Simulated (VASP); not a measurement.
# ZrC (Cmc2_1) in VASP: single point with PBE

Aim: the single point of ZrC with PBE.

Everything below comes from runs of VASP 6.6.1. Logs are shortened: lines on timing, memory, paths and dates and some standing lists are left out, and cuts for length are marked.

**1. The cell of the first run**

It takes space group Cmc2_1 (No. 36, orthorhombic). Conventional cell: a = 3.502 Å, b = 6.361 Å, c = 5.360 Å, α = 90.00°, β = 90.00°, γ = 90.00°. Within 3.0 Å of Zr (site symmetry m) lie 6 C at 2.23 to 2.74 Å. Within 3.0 Å of C (site symmetry m) lie 6 Zr at 2.23 to 2.74 Å and 2 C at 2.77 Å.

**2. Single point, PBE (strained and its atoms moved)**

Input file INCAR:

```
SYSTEM = ZrC
ALGO = Normal
EDIFF = 1E-7
ENCUT = 520
GGA = PE
ISIF = 2
ISMEAR = 0
LASPH = .True.
LCHARG = .False.
LREAL = .False.
LWAVE = .False.
NBANDS = 24
NELM = 100
PREC = Accurate
SIGMA = 0.1
```

Input file KPOINTS:

```
k-points
0
Gamma
  12 12 8
  0 0 0
```

Input file POSCAR:

```
ZrC
1.0
    3.5019366540      0.0000000000      0.0000000000
   -1.7509683270      3.1805612086      0.0000000000
    0.0000000000      0.0000000000      5.3598816996
Zr C
2 2
Direct
    0.3262743079      0.6525486259      0.2338275630
    0.6737256921      0.3474513741      0.7338275630
   -0.0561111645     -0.1122223291      0.0161724370
    0.0561111645      0.1122223291      0.5161724370
```

Potentials or basis: VASP PAW PBE potentials, release 64 (Zr_sv, C).

The run is started by

```bash
cat potpaw_PBE.64/Zr_sv/POTCAR potpaw_PBE.64/C/POTCAR > POTCAR
mpirun -np 1 vasp_std > vasp.out
```

OUTCAR:

```text
SYSTEM = ZrC
   EDIFF = 1E-7
   ENCUT = 520
   GGA = PE
   ISIF = 2
   ISMEAR = 0
   LASPH = .True.
   LREAL = .False.
   NELM = 100
   PREC = Accurate

 ion  position               nearest neighbor table
   1  0.326  0.653  0.234-   3 2.23   3 2.23   4 2.29   3 2.70   4 2.74   4 2.74   2 3.35   2 3.35
                             2 3.35   2 3.35   2 3.47   2 3.47
   2  0.674  0.347  0.734-   4 2.23   4 2.23   3 2.29   4 2.70   3 2.74   3 2.74   1 3.35   1 3.35
                             1 3.35   1 3.35   1 3.47   1 3.47
   3  0.944  0.888  0.016-   1 2.23   1 2.23   2 2.29   1 2.70   2 2.74   2 2.74
   4  0.056  0.112  0.516-   2 2.23   2 2.23   1 2.29   2 2.70   1 2.74   1 2.74

  LATTYP: Found a base centered orthorhombic cell.
 ALAT       =     3.5019366540
 B/A-ratio  =     1.8164584473
 C/A-ratio  =     1.5305478737

  Lattice vectors:

 A1 = (   1.7509683270,  -3.1805612086,   0.0000000000)
 A2 = (   1.7509683270,   3.1805612086,   0.0000000000)
 A3 = (   0.0000000000,   0.0000000000,   5.3598816996)

Analysis of symmetry for initial positions (statically):
=====================================================================
 Subroutine PRICEL returns:
 Original cell was already a primitive cell.

 Routine SETGRP: Setting up the symmetry group for a
 base centered orthorhombic supercell.

 Subroutine GETGRP returns: Found  4 space group operations
 (whereof  2 operations were pure point group operations)
 out of a pool of  8 trial point group operations.

The static configuration has the point symmetry C_1h.
 The point group associated with its full space group is C_2v.

Analysis of symmetry for dynamics (positions and initial velocities):
=====================================================================
 Subroutine PRICEL returns:
 Original cell was already a primitive cell.

 Routine SETGRP: Setting up the symmetry group for a
 base centered orthorhombic supercell.

 Subroutine GETGRP returns: Found  4 space group operations
 (whereof  2 operations were pure point group operations)
 out of a pool of  8 trial point group operations.

The dynamic configuration has the point symmetry C_1h.
 The point group associated with its full space group is C_2v.

 Subroutine INISYM returns: Found  4 space group operations
 (whereof  2 operations are pure point group operations),
 and found     1 'primitive' translations

----------------------------------------------------------------------------------------

                                     Primitive cell

  volume of cell :      59.6990

  direct lattice vectors                    reciprocal lattice vectors
     3.501936654  0.000000000  0.000000000     0.285556279  0.157204961  0.000000000
    -1.750968327  3.180561209  0.000000000     0.000000000  0.314409922  0.000000000
     0.000000000  0.000000000  5.359881700     0.000000000  0.000000000  0.186571282

  length of vectors
     3.501936654  3.630683088  5.359881700     0.325968999  0.314409922  0.186571282

  position of ions in fractional coordinates (direct lattice)
     0.326274308  0.652548626  0.233827563
     0.673725692  0.347451374  0.733827563
     0.943888835  0.887777671  0.016172437
     0.056111165  0.112222329  0.516172437

  ion indices of the primitive-cell ions
   primitive index   ion index
                 1           1
                 2           2
                 3           3
                 4           4

----------------------------------------------------------------------------------------

 KPOINTS: k-points

Automatic generation of k-mesh.
 Grid dimensions read from file:
 generate k-points for:   12   12    8

 Generating k-lattice:

  Cartesian coordinates                     Fractional coordinates (reciprocal lattice)
     0.023796357  0.013100413  0.000000000     0.083333333  0.000000000  0.000000000
     0.000000000  0.026200827  0.000000000     0.000000000  0.083333333  0.000000000
     0.000000000  0.000000000  0.023321410     0.000000000  0.000000000  0.125000000

  Length of vectors
     0.027164083  0.026200827  0.023321410

  Shift w.r.t. Gamma in fractional coordinates (k-lattice)
     0.000000000  0.000000000  0.000000000

 Subroutine IBZKPT returns following result:
 ===========================================

 Found    215 irreducible k-points:

 Following reciprocal coordinates:
            Coordinates               Weight
  0.000000  0.000000  0.000000      1.000000
  0.083333  0.000000  0.000000      4.000000
  0.166667  0.000000  0.000000      4.000000
  0.250000  0.000000  0.000000      4.000000
  0.333333 -0.000000  0.000000      4.000000
  0.416667  0.000000  0.000000      4.000000
[... 16 lines left out ...]
  0.333333  0.166667  0.000000      4.000000
  0.416667  0.166667  0.000000      4.000000
 [... further k-points ...]
   k-points           NKPTS =    215   k-points in BZ     NKDIM =    215   number of bands    NBANDS=     24
   number of dos      NEDOS =    301   number of ions     NIONS =      4
   total plane-waves  NPLWV =  31360
   dimension x,y,z NGX =    28 NGY =   28 NGZ =   40
   dimension x,y,z NGXF=    56 NGYF=   56 NGZF=   80
   ions per type =               2   2
   NGX,Y,Z   is equivalent  to a cutoff of  13.29, 12.82, 12.41 a.u.
   NGXF,Y,Z  is equivalent  to a cutoff of  26.58, 25.64, 24.81 a.u.
 SYSTEM =  ZrC
   PREC   = accura    normal or accurate (medium, high low for compatibility)
   ISTART =      0    job   : 0-new  1-cont  2-samecut
   ICHARG =      2    charge: 1-file 2-atom 10-const
   ISPIN  =      1    spin polarized calculation?
   LNONCOLLINEAR =      F non collinear calculations
   LSORBIT =      F    spin-orbit coupling
   LASPH  =      T    aspherical Exc in radial PAW
   ENCUT  =  520.0 eV  38.22 Ry    6.18 a.u.   6.51  6.75  9.97*2*pi/ulx,y,z
   NELM   =    100;   NELMIN=  2; NELMDL= -5     # of ELM steps
   EDIFF  = 0.1E-06   stopping-criterion for ELM
   LREAL  =      F    real-space projection
   EDIFFG = 0.1E-05   stopping-criterion for IOM
   NSW    =      0    number of steps for IOM
   IBRION =     -1    ionic relax: 0-MD 1-quasi-New 2-CG
   NFREE  =      0    steps in history (QN), initial steepest desc. (CG)
   ISIF   =      2    stress and relaxation
   ISYM   =      2    0-nonsym 1-usesym 2-fastsym
   POTIM  = 0.5000    time-step for ionic-motion
   TEBEG  =    0.0;   TEEND  =   0.0 temperature during run
   PSTRESS=    0.0 pullay stress
   NELECT =      32.0000    total number of electrons
   NUPDOWN=      -1.0000    fix difference up-down
   EMIN   =  10.00;   EMAX   =-10.00  energy-range for DOS
   EFERMI =   0.00;   METHOD = LEGACY
   ISMEAR =     0;   SIGMA  =   0.10  broadening in eV -4-tet -1-fermi 0-gaus
   EFERMI_NEDOS =   21; number of points for ismear=-14 and -15
   IALGO  =     38    algorithm
   IMIX   =      4    mixing-type and parameters
     AMIX     =   0.40;   BMIX     =  1.00
     AMIX_MAG =   1.60;   BMIX_MAG =  1.00
  volume/ion in A,a.u.               =      14.92       100.72
  Fermi-wavevector in a.u.,A,eV,Ry     =   1.329849  2.513051 24.061889  1.768499
  Thomas-Fermi vector in A             =   2.458981
   LORBIT       =      0    0 simple, 1 ext, 2 COOP (PROOUT), +10 PAW based schemes
   GGA     = PE    functional components
   LHFCALC =     F    Hartree Fock is set to
   AEXX    =    0.0000 exact exchange contribution
   IVDW    =     0    specifies the selected vdW correction
   LEPSILON=     F    determine dielectric tensor
   LRPA    =     F    only Hartree local field effects (RPA)
 non-spin polarized calculation
 Gauss-broadening in eV      SIGMA  =   0.10
  energy-cutoff  :      520.00
  volume of cell :       59.70
 maximum number of plane-waves:      1634
 NGX is ok and might be reduce to    28

 number of electron      32.0000000 magnetization

 Free energy of the ion-electron system (eV)
  ---------------------------------------------------
  ext. energy  EPLUGINS =         0.00000000
  ---------------------------------------------------
  free energy    TOTEN  =       -36.80881454 eV

  energy without entropy =      -36.80736513  energy(sigma->0) =      -36.80808984

 E-fermi :   8.4936     XC(G=0): -11.4052

 val. band max:        8.4531644888   @ k =   0.5000   0.2500   0.1250
 cond. band min:       8.5622406755   @ k =   0.2500   0.0000   0.2500
 fundamental gap:      0.1090761867
 Fermi energy:         8.4935944914

 k-point     1 :       0.0000    0.0000    0.0000
  band No.  band energies     occupation
      1     -40.3728      2.00000
      2     -40.2949      2.00000
      3     -18.7478      2.00000
      4     -18.3177      2.00000
      5     -18.2966      2.00000
      6     -18.2494      2.00000
[... 16 lines left out ...]
     23      12.8184      0.00000
     24      14.2562      0.00000

 k-point     2 :       0.0833    0.0000    0.0000
  band No.  band energies     occupation
      1     -40.3697      2.00000
      2     -40.2943      2.00000
      3     -18.7342      2.00000
      4     -18.3286      2.00000
      5     -18.3208      2.00000
      6     -18.2505      2.00000
[... 16 lines left out ...]
     23      12.8968      0.00000
     24      13.8119      0.00000

 k-point     3 :       0.1667    0.0000    0.0000
  band No.  band energies     occupation
      1     -40.3609      2.00000
      2     -40.2928      2.00000
      3     -18.6955      2.00000
      4     -18.3900      2.00000
      5     -18.3489      2.00000
      6     -18.2865      2.00000
[... 16 lines left out ...]
     23      13.1357      0.00000
     24      13.2215      0.00000
[... 514 lines left out ...]
 k-point    23 :       0.3333    0.1667    0.0000
  band No.  band energies     occupation
      1     -40.3206      2.00000
      2     -40.2946      2.00000
      3     -18.6184      2.00000
      4     -18.4899      2.00000
      5     -18.4643      2.00000
      6     -18.4442      2.00000
[... 16 lines left out ...]
     23      13.4991      0.00000
     24      13.7402      0.00000

 k-point    24 :       0.4167    0.1667    0.0000
  band No.  band energies     occupation
      1     -40.3115      2.00000
      2     -40.2986      2.00000
      3     -18.6466      2.00000
      4     -18.5095      2.00000
      5     -18.4428      2.00000
      6     -18.4292      2.00000
[... 16 lines left out ...]
     23      13.5998      0.00000
     24      13.8006      0.00000

 [... further k-points ...]

------------------------ aborting loop because EDIFF is reached ----------------------------------------

  FORCE on cell =-STRESS in cart. coord.  units (eV):
  Direction    XX          YY          ZZ          XY          YZ          ZX
  --------------------------------------------------------------------------------------
  -------------------------------------------------------------------------------------
  Total       -4.0338238     -9.6125857     -0.7715690      0.0000000      0.0000000      0.0000000
  in kB     -108.2580645   -257.9785259    -20.7070430      0.0000000      0.0000000      0.0000000
  external PRESSURE =    -128.9812111 kB  Pullay stress =       0.0000000 kB

 VOLUME and BASIS-vectors are now :
 -----------------------------------------------------------------------------
  energy-cutoff  :      520.00
  volume of cell :       59.70
      direct lattice vectors                 reciprocal lattice vectors
     3.501936654  0.000000000  0.000000000     0.285556279  0.157204961  0.000000000
    -1.750968327  3.180561209  0.000000000     0.000000000  0.314409922  0.000000000
     0.000000000  0.000000000  5.359881700     0.000000000  0.000000000  0.186571282

 POSITION                                       TOTAL-FORCE (eV/Angst)
 -----------------------------------------------------------------------------------
     -0.00000      2.07547      1.25329        -0.000000      0.671707      0.571172
      1.75097      1.10509      3.93323         0.000000     -0.671707      0.571172
      1.75097      2.82363      0.08668         0.000000      1.550221     -0.571172
     -0.00000      0.35693      2.76662        -0.000000     -1.550221     -0.571172
 -----------------------------------------------------------------------------------
    total drift:                               -0.000034      0.000019     -0.000074

  FREE ENERGIE OF THE ION-ELECTRON SYSTEM (eV)
  ---------------------------------------------------
  free  energy   TOTEN  =       -36.8088145430 eV

  energy  without entropy=      -36.8073651344  energy(sigma->0) =      -36.80808984
```

Run time: 5.4 min. Hardware: 1 thread of Intel Xeon Platinum 8259CL at 2.50GHz (Skylake/Cascade Lake), shared host; peak memory 0.36 GiB.

Results:

- Free energy: -36.8088 eV
- Pressure: -12.9 GPa
- Largest force: 1.652 eV/Å
- Band gap on the k mesh: zero (bands 16 and 17 overlap by 0.29 eV)

Forces on the atoms (eV/Å):
```
Zr   0.000  0.672  0.571
Zr   0.000 -0.672  0.571
C    0.000  1.550 -0.571
C    0.000 -1.550 -0.571
```

Levels at points of the mesh, in eV from the Fermi level:
| k point | band 12 | band 13 | band 14 | band 15 | band 16 | band 17 | band 18 | band 19 | band 20 | band 21 |
| --- | --- | --- | --- | --- | --- | --- | --- | --- | --- | --- |
| (0.00, 0.00, 0.00) | -2.90 | -2.65 | -1.85 | -1.06 | -0.60 | 0.97 | 1.05 | 1.05 | 1.40 | 3.05 |
| (0.50, 0.00, 0.00) | -3.41 | -3.10 | -2.65 | -1.12 | -0.84 | 1.02 | 2.74 | 2.84 | 3.32 | 4.04 |
| (0.00, 0.50, 0.00) | -3.30 | -3.09 | -3.08 | -2.02 | -1.07 | 2.31 | 3.34 | 3.41 | 3.67 | 3.69 |
| (0.00, 0.00, 0.50) | -3.43 | -2.37 | -2.37 | -1.60 | -1.60 | 1.97 | 1.97 | 2.41 | 2.41 | 3.05 |
| (0.50, 0.00, 0.50) | -3.59 | -2.73 | -2.73 | -1.42 | -1.42 | 1.06 | 1.06 | 3.03 | 3.03 | 3.78 |
| (0.00, 0.50, 0.50) | -3.69 | -2.69 | -2.69 | -2.17 | -2.17 | 1.71 | 1.71 | 3.11 | 3.11 | 4.05 |

Caveat: the cell differs from its parent crystal (strained and its atoms moved); the stress differs along the axes, from -26 to -2 GPa; forces of over 1 eV/Å act on the atoms, so gaps and moduli don't describe the material at rest.

The gap in the log of VASP goes by the Fermi energy; the results here count the filled bands.